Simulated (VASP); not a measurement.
Input of a VASP 6.6.1 run:

Contents of POSCAR:

```
Ge
1.0
   -0.0282083000      2.1019966500      2.1134578200
    2.0716247400     -0.0325513900      2.1178009100
    2.0429605600      2.0776755600     -0.0038872100
Ge
1
Direct
    0.0000000000      0.0000000000      0.0000000000
```

INCAR.step1

```
SYSTEM = Ge
PREC = Accurate
ENCUT = 520
EDIFF = 1E-5
ISMEAR = -1
SIGMA = 0.05
LREAL = .FALSE.
LASPH = .TRUE.
NELM = 60
ALGO = Normal
ISIF = 2
LWAVE = .TRUE.
GGA = PE
NBANDS = 13
```

File INCAR.step2:

```
SYSTEM = Ge
PREC = Accurate
ENCUT = 520
EDIFF = 1E-6
ISMEAR = -1
SIGMA = 0.05
LREAL = .FALSE.
LASPH = .TRUE.
NELM = 60
ALGO = Normal
ISIF = 2
LWAVE = .FALSE.
LCHARG = .TRUE.
GGA = PE
LHFCALC = .TRUE.
HFSCREEN = 0.2079
PRECFOCK = Normal
LELF = .TRUE.
LVHAR = .TRUE.
ISTART = 1
NBANDS = 13
```

Contents of KPOINTS:

```
Automatic mesh
0
G
  6 6 6
  0 0 0
```

Potentials or basis: VASP PAW PBE potentials, release 64 (Ge_d).

Command:

```console
$ cat potpaw_PBE.64/Ge_d/POTCAR > POTCAR
$ cp INCAR.step1 INCAR
$ mpirun -np 1 vasp_std > vasp.out
$ cp INCAR.step2 INCAR
$ mpirun -np 1 vasp_std > vasp.out
```

(1) What does it give for the band gap on the k mesh?

(2) What does it give for the pressure?

## Answers

(1) zero (bands 7 and 8 overlap by 12.66 eV).

(2) 4.4 GPa.

Caveat: the k points lie up to 0.44 Å⁻¹ apart, too coarse for converged energies and pressures of a metal; the PAW data sets were made with another functional, which shifts forces and pressure a little.

Cost: the HSE06 single point behind this needed 88 min on one MPI rank of Intel Xeon Platinum 8488C (Sapphire Rapids). The host was shared with other jobs, which can slow a run.
